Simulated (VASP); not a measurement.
# Ga2PN (P3m1) in VASP: further runs

The runs below take Ga2PN through single point, relaxation of cell and atoms, with PBE.

Program: VASP 6.6.1. These are calculated values, not measurements. Logs are shortened: lines on timing, memory, paths and dates and some standing lists are left out, and cuts for length are marked.

### Step 1. The cell of the first run

Symmetry: P3m1, No. 156, trigonal system. Conventional cell: a = 3.559 Å, b = 3.559 Å, c = 5.889 Å, α = 90.00°, β = 90.00°, γ = 120.00°. Within 2.6 Å of Ga (site symmetry 3m) lie 1 N at 1.97 Å and 3 P at 2.28 Å. Within 2.8 Å of Ga (site symmetry 3m) lie 3 N at 2.13 Å and 1 P at 2.38 Å. Within 3.0 Å of P (site symmetry 3m) lie 4 Ga at 2.28 to 2.38 Å. Within 2.6 Å of N (site symmetry 3m) lie 4 Ga at 1.97 to 2.13 Å.

### Step 2. Single point, PBE

INCAR

```
ALGO = Normal
EDIFF = 1E-6
ENCUT = 600
GGA = PE
GGA_COMPAT = F
ISIF = 2
ISMEAR = 0
LASPH = T
LCHARG = F
LREAL = F
LWAVE = F
NBANDS = 26
NELM = 120
PREC = Accurate
SIGMA = 0.15
```

KPOINTS

```
k-points
0
Gamma
  5 5 3
```

POSCAR

```
Ga2PN
1.0
    3.5594740627      0.0000000000      0.0000000000
   -1.7797370313      3.0825949624      0.0000000000
    0.0000000000      0.0000000000      5.8886825912
Ga P N
2 1 1
Direct
    0.3333333333      0.6666666667      0.8354999567
    0.0000000000      0.0000000000      0.4054589123
    0.0000000000      0.0000000000      0.0019015214
    0.3333333333      0.6666666667      0.5001396097
```

Potentials or basis: VASP PAW PBE potentials, release 64 (Ga_d, P, N).

On the command line:

```
$ cat potpaw_PBE.64/Ga_d/POTCAR potpaw_PBE.64/P/POTCAR potpaw_PBE.64/N/POTCAR > POTCAR
$ mpirun -np 1 vasp_std > vasp.out
```

OUTCAR:

```text
EDIFF = 1E-6
   ENCUT = 600
   GGA = PE
   ISIF = 2
   ISMEAR = 0
   LASPH = T
   LREAL = F
   NELM = 120
   PREC = Accurate

 ion  position               nearest neighbor table
   1  0.333  0.667  0.835-   4 1.97   3 2.28   3 2.28   3 2.28
   2  0.000  0.000  0.405-   4 2.13   4 2.13   4 2.13   3 2.38
   3  0.000  0.000  0.002-   1 2.28   1 2.28   1 2.28   2 2.38
   4  0.333  0.667  0.500-   1 1.97   2 2.13   2 2.13   2 2.13

  LATTYP: Found a hexagonal cell.
 ALAT       =     3.5594740627
 C/A-ratio  =     1.6543687319

  Lattice vectors:

 A1 = (   3.5594740627,   0.0000000000,   0.0000000000)
 A2 = (  -1.7797370313,   3.0825949624,   0.0000000000)
 A3 = (   0.0000000000,   0.0000000000,   5.8886825912)

Analysis of symmetry for initial positions (statically):
=====================================================================
 Subroutine PRICEL returns:
 Original cell was already a primitive cell.

 Routine SETGRP: Setting up the symmetry group for a
 hexagonal supercell.

 Subroutine GETGRP returns: Found  6 space group operations
 (whereof  6 operations were pure point group operations)
 out of a pool of 24 trial point group operations.

The static configuration has the point symmetry C_3v.

Analysis of symmetry for dynamics (positions and initial velocities):
=====================================================================
 Subroutine PRICEL returns:
 Original cell was already a primitive cell.

 Routine SETGRP: Setting up the symmetry group for a
 hexagonal supercell.

 Subroutine GETGRP returns: Found  6 space group operations
 (whereof  6 operations were pure point group operations)
 out of a pool of 24 trial point group operations.

The dynamic configuration has the point symmetry C_3v.

 Subroutine INISYM returns: Found  6 space group operations
 (whereof  6 operations are pure point group operations),
 and found     1 'primitive' translations

----------------------------------------------------------------------------------------

                                     Primitive cell

  volume of cell :      64.6131

  direct lattice vectors                    reciprocal lattice vectors
     3.559474063  0.000000000  0.000000000     0.280940381  0.162201005  0.000000000
[... 72 lines left out ...]
   LNONCOLLINEAR =      F non collinear calculations
   LSORBIT =      F    spin-orbit coupling
   LASPH  =      T    aspherical Exc in radial PAW
   ENCUT  =  600.0 eV  44.10 Ry    6.64 a.u.   7.11  7.11 11.76*2*pi/ulx,y,z
   NELM   =    120;   NELMIN=  2; NELMDL= -5     # of ELM steps
   EDIFF  = 0.1E-05   stopping-criterion for ELM
   LREAL  =      F    real-space projection
   EDIFFG = 0.1E-04   stopping-criterion for IOM
   NSW    =      0    number of steps for IOM
   IBRION =     -1    ionic relax: 0-MD 1-quasi-New 2-CG
   NFREE  =      0    steps in history (QN), initial steepest desc. (CG)
   ISIF   =      2    stress and relaxation
   ISYM   =      2    0-nonsym 1-usesym 2-fastsym
   POTIM  = 0.5000    time-step for ionic-motion
   TEBEG  =    0.0;   TEEND  =   0.0 temperature during run
   PSTRESS=    0.0 pullay stress
   NELECT =      36.0000    total number of electrons
   NUPDOWN=      -1.0000    fix difference up-down
   EMIN   =  10.00;   EMAX   =-10.00  energy-range for DOS
   EFERMI =   0.00;   METHOD = LEGACY
   ISMEAR =     0;   SIGMA  =   0.15  broadening in eV -4-tet -1-fermi 0-gaus
   EFERMI_NEDOS =   21; number of points for ismear=-14 and -15
   IALGO  =     38    algorithm
   IMIX   =      4    mixing-type and parameters
     AMIX     =   0.40;   BMIX     =  1.00
     AMIX_MAG =   1.60;   BMIX_MAG =  1.00
  volume/ion in A,a.u.               =      16.15       109.01
  Fermi-wavevector in a.u.,A,eV,Ry     =   1.347107  2.545664 24.690466  1.814698
  Thomas-Fermi vector in A             =   2.474885
   LORBIT       =      0    0 simple, 1 ext, 2 COOP (PROOUT), +10 PAW based schemes
   GGA     = PE    functional components
   LHFCALC =     F    Hartree Fock is set to
   AEXX    =    0.0000 exact exchange contribution
   IVDW    =     0    specifies the selected vdW correction
   LEPSILON=     F    determine dielectric tensor
   LRPA    =     F    only Hartree local field effects (RPA)
 non-spin polarized calculation
 Gauss-broadening in eV      SIGMA  =   0.15
  energy-cutoff  :      600.00
  volume of cell :       64.61
 maximum number of plane-waves:      2173
   NGX = 15   NGY = 15   NGZ = 23

 number of electron      35.9999994 magnetization

 Free energy of the ion-electron system (eV)
  ---------------------------------------------------
  ext. energy  EPLUGINS =         0.00000000
  ---------------------------------------------------
  free energy    TOTEN  =       -20.20493841 eV

  energy without entropy =      -20.20071001  energy(sigma->0) =      -20.20282421

 E-fermi :   5.7222     XC(G=0): -10.4461

 val. band max:        5.6832614009   @ k =   0.0000   0.0000   0.0000
 cond. band min:       5.9263288439   @ k =   0.0000   0.0000   0.3333
 fundamental gap:      0.2430674429
 Fermi energy:         5.7221629029

 k-point     1 :       0.0000    0.0000    0.0000
  band No.  band energies     occupation
      1     -10.5182      2.00000
      2      -9.7565      2.00000
      3      -9.7565      2.00000
      4      -9.6879      2.00000
      5      -9.6793      2.00000
      6      -9.6793      2.00000
[... 337 lines left out ...]
     25      14.0307      0.00000
     26      14.9804      0.00000

------------------------ aborting loop because EDIFF is reached ----------------------------------------

  FORCE on cell =-STRESS in cart. coord.  units (eV):
  Direction    XX          YY          ZZ          XY          YZ          ZX
  --------------------------------------------------------------------------------------
  -------------------------------------------------------------------------------------
  Total       -0.0659776     -0.0659776      0.0113546     -0.0000000     -0.0000000      0.0000000
  in kB       -1.6360137     -1.6360137      0.2815534     -0.0000000     -0.0000000      0.0000000
  external PRESSURE =      -0.9968246 kB  Pullay stress =       0.0000000 kB

 VOLUME and BASIS-vectors are now :
 -----------------------------------------------------------------------------
  energy-cutoff  :      600.00
  volume of cell :       64.61
      direct lattice vectors                 reciprocal lattice vectors
     3.559474063  0.000000000  0.000000000     0.280940381  0.162201005  0.000000000
    -1.779737031  3.082594962  0.000000000     0.000000000  0.324402009  0.000000000
     0.000000000  0.000000000  5.888682591     0.000000000  0.000000000  0.169817270

 POSITION                                       TOTAL-FORCE (eV/Angst)
 -----------------------------------------------------------------------------------
     -0.00000      2.05506      4.91999         0.000000     -0.000000      0.056353
      0.00000      0.00000      2.38762        -0.000000      0.000000     -0.005372
      0.00000      0.00000      0.01120        -0.000000     -0.000000     -0.028723
     -0.00000      2.05506      2.94516        -0.000000     -0.000000     -0.022259
 -----------------------------------------------------------------------------------
    total drift:                                0.000000     -0.000001      0.000367

  FREE ENERGIE OF THE ION-ELECTRON SYSTEM (eV)
  ---------------------------------------------------
  free  energy   TOTEN  =       -20.2049384139 eV

  energy  without entropy=      -20.2007100107  energy(sigma->0) =      -20.20282421
```

OSZICAR:

```text
N       E                     dE             d eps       ncg     rms          rms(c)
DAV:   1     0.275787370837E+03    0.27579E+03   -0.18349E+04   628   0.244E+03
DAV:   2     0.158250964742E+02   -0.25996E+03   -0.24832E+03   640   0.499E+02
DAV:   3    -0.208956733749E+02   -0.36721E+02   -0.35973E+02   808   0.141E+02
DAV:   4    -0.223606085127E+02   -0.14649E+01   -0.14584E+01   724   0.294E+01
DAV:   5    -0.224006603094E+02   -0.40052E-01   -0.40017E-01   824   0.454E+00    0.881E+00
DAV:   6    -0.203267257632E+02    0.20739E+01   -0.64657E+00  1046   0.340E+01    0.450E+00
DAV:   7    -0.202191173993E+02    0.10761E+00   -0.11243E+00   774   0.824E+00    0.269E+00
DAV:   8    -0.202076754175E+02    0.11442E-01   -0.35450E-01   902   0.534E+00    0.999E-01
DAV:   9    -0.202034600762E+02    0.42153E-02   -0.50046E-02   804   0.223E+00    0.626E-01
DAV:  10    -0.202049857012E+02   -0.15256E-02   -0.82613E-03   692   0.673E-01    0.167E-01
DAV:  11    -0.202048218401E+02    0.16386E-03   -0.76784E-04   840   0.413E-01    0.700E-02
DAV:  12    -0.202049311727E+02   -0.10933E-03   -0.29441E-04   662   0.127E-01    0.214E-02
DAV:  13    -0.202049376919E+02   -0.65192E-05   -0.18899E-05   852   0.522E-02    0.194E-02
DAV:  14    -0.202049384139E+02   -0.72200E-06   -0.28786E-06   646   0.147E-02
   1 F= -.20204938E+02 E0= -.20202824E+02  d E =-.422840E-02
```

Wall time 20 s (1 thread of Intel Xeon 8481C, shared host); peak memory 0.2 GiB.

What came out:

```
Free energy            : -20.2049 eV
Pressure               : -0.1 GPa
Largest force          : 0.056 eV/Å
Band gap on the k mesh : zero (filled and empty bands touch)
```

Forces in eV/Å, atoms in the order of the input:
```
Ga   0.000  0.000  0.056
Ga   0.000  0.000 -0.005
P    0.000  0.000 -0.029
N    0.000  0.000 -0.022
```

Caveat: the k points lie up to 0.41 Å⁻¹ apart; semilocal functionals underestimate gaps, and a narrow one can read as zero.

### Step 3. Single point, PBE

This run uses another cell than the first one, of 15.69 Å³/atom.

INCAR

```
SYSTEM = Ga2PN
PREC = Accurate
ENCUT = 600
EDIFF = 1E-6
ISMEAR = 0
SIGMA = 0.15
LREAL = .FALSE.
LASPH = .TRUE.
NELM = 120
ALGO = Normal
ISIF = 2
LWAVE = .FALSE.
LCHARG = .FALSE.
GGA = PE
NBANDS = 26
GGA_COMPAT = .FALSE.
```

KPOINTS

```
Automatic mesh
0
G
  4 4 3
  0 0 0
```

POSCAR

```
Ga2PN
1.0
    3.4437466911      0.0000000000      0.0000000000
   -1.7218733455      2.9823721187      0.0000000000
    0.0000000000      0.0000000000      6.1118857989
Ga P N
2 1 1
Direct
    0.3333333333      0.6666666667      0.8196945130
    0.6666666667      0.3333333333      0.2317608082
    0.3333333333      0.6666666667      0.4150337352
    0.0000000000      0.0000000000      0.9055109336
```

Potentials or basis: VASP PAW PBE potentials, release 64 (Ga_d, P, N).

On the command line:

```
$ cat potpaw_PBE.64/Ga_d/POTCAR potpaw_PBE.64/P/POTCAR potpaw_PBE.64/N/POTCAR > POTCAR
$ mpirun -np 1 vasp_std > vasp.out
```

It took 23 s on 1 thread of Intel Xeon 8481C, shared host; peak memory 0.19 GiB.

The run converged. Its results:

- Free energy: -18.7698 eV
- Pressure: 0.2 GPa
- Largest force: 0.056 eV/Å
- Band gap on the k mesh: zero (bands 18 and 19 overlap by 0.70 eV)

Forces in eV/Å, atoms in the order of the input:
```
Ga   0.000  0.000 -0.056
Ga   0.000  0.000 -0.001
P    0.000  0.000  0.035
N    0.000  0.000  0.022
```

Stress tensor (GPa, compression positive):
```
0.00 0.00 0.00
0.00 0.00 0.00
0.00 0.00 0.50
```

Levels at points of the mesh, in eV from the Fermi level:
| k point | band 14 | band 15 | band 16 | band 17 | band 18 | band 19 | band 20 | band 21 | band 22 | band 23 |
| --- | --- | --- | --- | --- | --- | --- | --- | --- | --- | --- |
| (0.00, 0.00, 0.00) | -1.88 | -1.88 | -1.46 | -0.80 | 0.56 | 0.56 | 4.34 | 5.54 | 5.74 | 5.74 |
| (0.50, 0.00, 0.00) | -6.42 | -4.22 | -3.24 | -2.40 | -1.06 | 1.02 | 2.38 | 3.53 | 4.74 | 6.12 |

Caveat: the k points lie up to 0.53 Å⁻¹ apart, too coarse for converged energies and pressures of a metal; semilocal functionals underestimate gaps, and a narrow one can read as zero.

### Step 4. Single point, PBE

This run uses another cell than the first one, of 15.64 Å³/atom.

INCAR

```
ALGO = Normal
EDIFF = 1E-6
ENCUT = 600
GGA = PE
GGA_COMPAT = False
ISIF = 2
ISMEAR = 0
LASPH = True
LCHARG = False
LREAL = False
LWAVE = False
NBANDS = 26
NELM = 120
PREC = Accurate
SIGMA = 0.15
```

KPOINTS

```
k-points
0
Gamma
  5 5 3
```

POSCAR

```
Ga2PN
1.0
    3.4514448420      0.0000000000      0.0000000000
   -1.7257224210      2.9890389129      0.0000000000
    0.0000000000      0.0000000000      6.0659086896
Ga P N
2 1 1
Direct
    0.6666666667      0.3333333333      0.8345881365
    0.0000000000      0.0000000000      0.2514435653
    0.6666666667      0.3333333333      0.4327675643
    0.3333333333      0.6666666667     -0.0757992561
```

On the command line:

```
$ cat potpaw_PBE.64/Ga_d/POTCAR potpaw_PBE.64/P/POTCAR potpaw_PBE.64/N/POTCAR > POTCAR
$ mpirun -np 1 vasp_std > vasp.out
```

Run time: 24 s. Hardware: 1 thread of Intel Xeon 8481C, shared host; peak memory 0.19 GiB.

The run converged. Its results:

```
Free energy            : -18.8492 eV
Pressure               : 0.2 GPa
Largest force          : 0.033 eV/Å
Band gap on the k mesh : zero (bands 18 and 19 overlap by 0.88 eV)
```

Forces on the atoms (eV/Å):
```
Ga   0.000  0.000  0.007
Ga   0.000  0.000  0.033
P    0.000  0.000 -0.028
N    0.000  0.000 -0.013
```

Stress tensor (GPa, compression positive):
```
0.06 0.00 0.00
0.00 0.06 0.00
0.00 0.00 0.38
```

Levels at points of the mesh, in eV from the Fermi level:
```
           k point  band 15  band 16  band 17  band 18  band 19  band 20  band 21  band 22
(0.00, 0.00, 0.00)    -1.87    -1.41    -0.72     0.56     0.56     4.37     5.58     5.76
```

Caveat: the k points lie up to 0.42 Å⁻¹ apart, too coarse for converged energies and pressures of a metal.

### Step 5. Relaxation of cell and atoms, PBE

This run uses another cell than the first one, of 15.55 Å³/atom.

INCAR

```
SYSTEM = Ga2PN
PREC = Accurate
ENCUT = 600
EDIFF = 1E-7
ISMEAR = 0
SIGMA = 0.15
LREAL = .False.
LASPH = .True.
NELM = 120
ALGO = Normal
ISIF = 3
LWAVE = .False.
LCHARG = .False.
GGA = PE
IBRION = 2
NSW = 36
EDIFFG = -0.08
GGA_COMPAT = .False.
NELMIN = 4
```

KPOINTS

```
Automatic mesh
0
Gamma
  5 5 3
  0 0 0
```

POSCAR

```
Ga2PN
1.0
    3.5659031600      0.0000000000      0.0000000000
   -1.7829515800      3.0881627200      0.0000000000
    0.0000000000      0.0000000000      5.6476091900
Ga P N
2 1 1
Direct
    0.6666666700      0.3333333300      0.7734298700
    0.0000000000      0.0000000000      0.2690279500
    0.6666666700      0.3333333300      0.3976765900
    0.3333333300      0.6666666700      0.0028656000
```

On the command line:

```
$ cat potpaw_PBE.64/Ga_d/POTCAR potpaw_PBE.64/P/POTCAR potpaw_PBE.64/N/POTCAR > POTCAR
$ mpirun -np 1 vasp_std > vasp.out
```

Run time: 4.3 min. Hardware: 1 thread of Intel Xeon 8481C, shared host; peak memory 0.2 GiB.

The run converged. Its results:

| Quantity | Value |
| --- | --- |
| Free energy | -18.8488 eV |
| Relaxed volume | 15.68 Å³/atom |
| Relaxed cell | a = 3.449 Å, b = 3.449 Å, c = 6.086 Å, α = 90.00°, β = 90.00°, γ = 120.00° |
| Space group after relaxing (to 0.1 Å) | P3m1 (No. 156) |
| Energy gained by relaxing | 463.9 meV/atom |
| Ionic steps | 13 |
| Pressure after relaxing | 0.0 GPa |
| Largest force after relaxing | 0.080 eV/Å |
| Band gap on the k mesh | zero (bands 18 and 19 overlap by 0.90 eV) |

Forces in eV/Å, atoms in the order of the input:
```
Ga   0.000  0.000  0.000
Ga   0.000  0.000  0.028
P    0.000  0.000  0.052
N    0.000  0.000 -0.080
```

Stress tensor (GPa, compression positive):
```
 0.13  0.00  0.00
 0.00  0.13  0.00
 0.00  0.00 -0.28
```

Step by step:
```tsv
step	energy change (eV)	largest force (eV/Å)	pressure (GPa)	volume (Å³)
1	0.0000	5.4125	7.14	62.19
2	-1.1466	1.7778	-6.22	68.62
3	-1.1636	1.6165	-7.29	69.68
4	-1.5913	1.5623	-0.81	63.36
5	-1.6330	1.6043	2.97	61.02
6	-1.7862	0.8179	0.53	61.34
7	-1.7875	0.8876	0.38	61.37
8	-1.8415	0.3548	0.36	61.78
9	-1.8510	0.1226	0.47	62.02
10	-1.8511	0.1269	0.45	62.04
11	-1.8536	0.1230	-0.19	62.57
12	-1.8539	0.1216	-0.44	62.79
13	-1.8556	0.0799	-0.01	62.70
```

Final structure:
```xyz
4
Lattice="3.4490 0.0000 0.0000 -1.7245 2.9870 0.0000 0.0000 0.0000 6.0864" Properties=species:S:1:pos:R:3 pbc="T T T"
Ga    1.7245    0.9957    5.0779
Ga    1.7245    2.9870    1.5267
P     1.7245    0.9957    2.6283
N     0.0000    1.9913    5.6361
```

Levels at points of the mesh, in eV from the Fermi level:
| k point | band 14 | band 15 | band 16 | band 17 | band 18 | band 19 | band 20 | band 21 | band 22 |
| --- | --- | --- | --- | --- | --- | --- | --- | --- | --- |
| (0.00, 0.00, 0.00) | -1.88 | -1.88 | -1.44 | -0.77 | 0.56 | 0.56 | 4.38 | 5.76 | 5.76 |

Caveat: the k points lie up to 0.42 Å⁻¹ apart in the final cell, too coarse for converged energies and pressures of a metal; the relaxation stopped at a loose force limit of 0.08 eV/Å, so its end isn't a converged minimum.

### Step 6. Summary

```tsv
task	cell	k mesh	gap on the mesh (eV)	pressure (GPa)	largest force (eV/Å)
single point	a = 3.559, b = 3.559, c = 5.889 Å, angles 90.0, 90.0, 120.0°, 4 atoms, atomic positions A	5 × 5 × 3	none	-0.1	0.06
single point	a = 3.444, b = 3.444, c = 6.112 Å, angles 90.0, 90.0, 120.0°, 4 atoms, atomic positions B	4 × 4 × 3	none	0.2	0.06
single point	a = 3.451, b = 3.451, c = 6.066 Å, angles 90.0, 90.0, 120.0°, 4 atoms, atomic positions C	5 × 5 × 3	none	0.2	0.03
relaxation of cell and atoms	relaxed from a = 3.566, b = 3.566, c = 5.648 Å, angles 90.0, 90.0, 120.0°, 4 atoms, atomic positions D	5 × 5 × 3	none	0.0	0.08
```

Alike in all rows: level PBE; potentials or basis VASP PAW PBE potentials, release 64 (Ga_d, P, N); no spin polarisation; cutoff (eV) 600; smearing gaussian 0.15 eV.

Caveats: all runs use coarse meshes; semilocal functionals underestimate gaps, and a narrow one can read as zero (at least some runs); the relaxation stopped at a loose force limit of 0.08 eV/Å, so its end isn't a converged minimum (at least some runs).

Total energies depend on the potentials used, so only differences within one code and one set of settings carry meaning.

The gap in the log of VASP goes by the Fermi energy; the results here count the filled bands.